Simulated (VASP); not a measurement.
Input of a VASP 6.6.1 run:

File POSCAR:

```
BiB
1.0
    0.0000000000      2.7448744688      2.7448744688
    2.6048858709      0.0000000000      2.7448744688
    2.6048858709      2.7448744688      0.0000000000
B Bi
1 1
Direct
    0.0000000000      0.0000000000      0.0000000000
    0.2500000000      0.2500000000      0.2500000000
```

The input INCAR.step1:

```
SYSTEM = BiB
PREC     = Accurate       ! precision mode
ENCUT    = 520            ! plane-wave cutoff, eV
EDIFF    = 1E-5           ! SCF threshold, eV
ISMEAR   = -1             ! smearing method
SIGMA    = 0.02           ! smearing width, eV
LREAL    = .False.        ! projectors in reciprocal space
LASPH    = .True.         ! aspherical terms in the spheres
NELM     = 60             ! most SCF steps
ALGO     = Normal         ! electronic algorithm
ISIF     = 2              ! what is computed and relaxed
LWAVE    = .True.         ! write WAVECAR
LCHARG   = .False.        ! write CHGCAR
GGA      = PE             ! functional
NBANDS   = 16             ! bands
KPAR     = 2
```

INCAR.step2

```
SYSTEM = BiB
PREC     = Accurate       ! precision mode
ENCUT    = 520            ! plane-wave cutoff, eV
EDIFF    = 1E-7           ! SCF threshold, eV
ISMEAR   = -1             ! smearing method
SIGMA    = 0.02           ! smearing width, eV
LREAL    = .False.        ! projectors in reciprocal space
LASPH    = .True.         ! aspherical terms in the spheres
NELM     = 60             ! most SCF steps
ALGO     = Normal         ! electronic algorithm
ISIF     = 2              ! what is computed and relaxed
LWAVE    = .False.        ! write WAVECAR
LCHARG   = .False.        ! write CHGCAR
GGA      = PE             ! functional
LHFCALC  = .True.         ! exact exchange
HFSCREEN = 0.2079         ! screening, 1/A
PRECFOCK = Normal       
ISTART   = 1            
NBANDS   = 16             ! bands
KPAR     = 2
```

KPOINTS

```
regular mesh
0
Gamma
  6 6 6
  0 0 0
```

Potentials or basis: VASP PAW PBE potentials, release 64 (B, Bi_d).

The run is started by

```sh
$ cat potpaw_PBE.64/B/POTCAR potpaw_PBE.64/Bi_d/POTCAR > POTCAR
$ cp INCAR.step1 INCAR
$ mpirun -np 2 vasp_std > vasp.out
$ cp INCAR.step2 INCAR
$ mpirun -np 2 vasp_std > vasp.out
```

Task: Estimate the band gap on the k mesh.

Result: 0.52 eV (least direct gap 1.05 eV).

Task: What does it give for the pressure?

Result: 2.8 GPa.

Stress tensor (GPa, compression positive):
```
6.24 0.00 0.00
0.00 1.02 0.00
0.00 0.00 1.02
```

Caveat: the cell differs from its parent crystal (uniaxial x strain -5.1%); the stress differs along the axes, from 1 to 6 GPa; the structure was generated, so it needn't be the stable form of BiB; the PAW data sets were made with another functional, which shifts forces and pressure a little; spin-orbit coupling is left out, which moves the levels of the heavy elements. A k mesh can miss the band edges.

Run time: the HSE06 single point behind this (2 atoms in its input) took 1.9 h (wall time) on 2 MPI ranks of AMD EPYC 7R43 (Zen 3). The host was shared with other jobs.
